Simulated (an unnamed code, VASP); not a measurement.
One calculation of Sn2Sb3Te, two programs

```
CELL_PARAMETERS angstrom
4.43544 0.00000 0.00000
-2.21772 3.84121 0.00000
0.00000 0.00000 12.85931
ATOMIC_POSITIONS crystal
Sn 0.33333 0.66667 0.34067
Sn 0.66667 0.33333 0.65933
Sb 0.00000 0.00000 0.21863
Sb 0.00000 0.00000 0.78137
Sb 0.00000 0.00000 0.00000
Te 0.00000 0.00000 0.50000
```

Alike in both runs: functional PBE; k mesh 4 × 4 × 2; occupations gaussian, width 0.2 eV; no spin polarisation.

The unnamed code relaxed the structure, and its values are those at the end. VASP's run is a single point on that final structure, the one shown.

```csv
,VASP,unnamed code
version,VASP 6.6.1,unnamed code
potentials or method,"VASP PAW PBE potentials, release 64 (Sn_d, Sb, Te)","scalar-relativistic, plane waves, PAW"
plane-wave cutoff (eV),520,420
valence electrons in the cell,49,89
```

|  | VASP | unnamed code | unnamed code less VASP |
| --- | --- | --- | --- |
| gap on the k mesh at the Fermi level (eV) | none | none | - |
| pressure (GPa) | -0.1 | -0.1 | +0.01 |
| rms of the force components (eV/Å) | 0.015 | 0.014 | -0.0014 |

A gap of «none» marks a metal or a gap that the smearing closes. The functional is the same, so the differences come from potentials, cutoffs and numerics. VASP's potentials hold 49 valence electrons a cell and the unnamed code's 89, so a difference there can come from the potentials and not from the codes.

The k mesh is coarse, so the values compare programs but aren't converged. Spin-orbit coupling is off throughout.

Cost of the runs:

- unnamed code: 63 s of wall time on 1 thread of an Intel Xeon Platinum 8259CL (Skylake/Cascade Lake), started by `dft run input.yaml --threads 1 --pin off --max-ram 2560MiB --backend cpu --events-out ev --progress --plain --runs-dir out`.

Each time is that of a single run on a host shared with other jobs, which can slow it. The unnamed code's time covers its whole relaxation, of 8 steps. The unnamed code was a development build. These times show the scale of the cost.
